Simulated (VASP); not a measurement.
Here is a VASP 6.6.1 calculation.

File INCAR:

```
  PREC = Accurate
  ENCUT = 520
  EDIFF = 1E-7
  ISMEAR = 0
  SIGMA = 0.15
  LREAL = F
  LASPH = T
  NELM = 60
  ALGO = Fast
  ISIF = 2
  LWAVE = F
  LCHARG = T
  GGA = PS
  LVHAR = T
  NBANDS = 16
  ISYM = 0
  KPAR = 4
```

Contents of KPOINTS:

```
Automatic mesh
0
Gamma
  24 24 20
```

The input POSCAR:

```
Ir
1.0
    0.0000000000     -1.9197000000     -1.9197000000
   -1.9197000000      0.0000000000     -1.9197000000
    1.9197000000      1.9197000000     -3.8394000000
Ir
2
Direct
    0.5033804214      0.5033804214      0.4898496793
   -0.0033804214     -0.0033804214      0.0101503207
```

Potentials or basis: VASP PAW PBE potentials, release 64 (Ir).

Command:

```console
$ cat potpaw_PBE.64/Ir/POTCAR > POTCAR
$ mpirun -np 4 vasp_std > vasp.out
```

(1) What does it give for the pressure?

(2) What does it give for the band gap on the k mesh?

(3) Estimate the largest force.

Answers

(1) 0.0 GPa.

(2) zero (bands 9 and 10 overlap by 2.79 eV).

(3) 1.280 eV/Å.

Caveat: the cell differs from its parent crystal (atoms displaced along a vibrational mode); the PAW data sets were made with another functional, which shifts forces and pressure a little; spin-orbit coupling is left out, which moves the levels of the heavy elements.

Timing: the PBEsol single point behind this (2 atoms in its input) needed 21 min (wall time) on 4 MPI ranks of virtual AMD Turin. The host was shared with other jobs, which can slow a run.
